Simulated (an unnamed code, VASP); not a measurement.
**One calculation of ZnS, two programs**

```
CELL_PARAMETERS angstrom
5.44313 0.00000 0.00000
0.00000 2.72156 -2.72156
0.00000 8.05863 8.05863
ATOMIC_POSITIONS crystal
Zn 0.50000 0.50000 0.08441
Zn 0.00000 0.00000 0.25327
Zn 0.50000 0.50000 0.42213
Zn 0.00000 0.00000 0.59099
Zn 0.50000 0.50000 0.75985
Zn 0.00000 0.00000 0.92871
S 0.75000 0.00000 0.42213
S 0.25000 0.50000 0.59099
S 0.75000 0.00000 0.75985
S 0.25000 0.50000 0.92871
S 0.75000 0.00000 0.08441
S 0.25000 0.50000 0.25327
```

Alike in both runs: task single point; functional PBE; k mesh 5 × 7 × 3; occupations gaussian, width 0.05 eV; no spin polarisation.

```csv
,VASP,unnamed code
version,VASP 6.6.1,unnamed code
potentials or method,"VASP PAW PBE potentials, release 64 (Zn, S)","scalar-relativistic, plane waves, PAW"
plane-wave cutoff (eV),520,420
valence electrons in the cell,108,108
```

```tsv
	VASP	unnamed code	unnamed code less VASP
gap on the k mesh at the Fermi level (eV)	2.04	2.03	-0.005
least direct gap on the mesh (eV)	2.04	2.03	-0.005
pressure (GPa)	1.3	1.1	-0.17
traceless stress, the component that is largest in VASP (GPa)	1.02	1.02	-0.005
rms of the force components (eV/Å)	0.255	0.253	-0.0018
```

Atom by atom the forces differ by 0.002 eV/Å (rms over components).

Run times:

|  | VASP | unnamed code |
| --- | --- | --- |
| wall time | not given | 18 s |
| run on | 1 core | 2 threads |
| processor | Intel Xeon Platinum 8259CL (Skylake/Cascade Lake) | Arm Neoverse V2 |
| launch command | `mpirun -np 1 vasp_std > vasp.out` | `dft run input.yaml --threads 2 --pin off --max-ram 5120MiB --backend cpu --events-out ev --progress --plain --runs-dir out` |

Each time is that of a single run on a shared host, so it is rough. A run may also have computed things that aren't shown. The unnamed code was a development build.
